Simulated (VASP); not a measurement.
Wanted: the native input for a VASP 6.6.1 run.

```
Task                   : single point
Functional             : PBE
Potentials or basis    : VASP PAW PBE potentials, release 64 (Mn_pv, O)
Cutoff                 : 520 eV
k mesh                 : 13 × 13 × 13
Occupations            : fermi-dirac, width 0.1 eV
Spin                   : no spin polarisation
Dipole correction      : no
Further INCAR settings : ALGO = Normal; EDIFF = 1e-06; NBANDS = 16
```

The structure of MnO lies in POSCAR:

```
MnO
1.0
    0.0000000000      2.2061650000      2.2061650000
    2.2061650000      0.0000000000      2.2061650000
    2.2061650000      2.2061650000      0.0000000000
Mn O
1 1
Direct
    0.0000000000      0.0000000000      0.0000000000
    0.5000000000      0.5000000000      0.5000000000
```

The input as run:

INCAR

```
ALGO = Normal
EDIFF = 1E-6
ENCUT = 520
GGA = PE
ISIF = 2
ISMEAR = -1
LASPH = True
LCHARG = False
LREAL = False
LWAVE = False
NBANDS = 16
NELM = 100
PREC = Accurate
SIGMA = 0.1
```

KPOINTS

```
k-points
0
Gamma
  13 13 13
```

Potentials or basis: VASP PAW PBE potentials, release 64 (Mn_pv, O).

Command:

```sh
$ cat potpaw_PBE.64/Mn_pv/POTCAR potpaw_PBE.64/O/POTCAR > POTCAR
$ mpirun -np 1 vasp_std > vasp.out
```

It gave:

The pressure is -30.9 GPa.

Caveat: an odd number of electrons without spin polarisation forces a metal; a magnetic or distorted state may lie lower; the run has no spin polarisation.

Wall time 28 s on 1 thread of AMD EPYC 7R43 64-Core Processor (Zen 3), with other jobs on the host, peak memory 0.12 GiB.
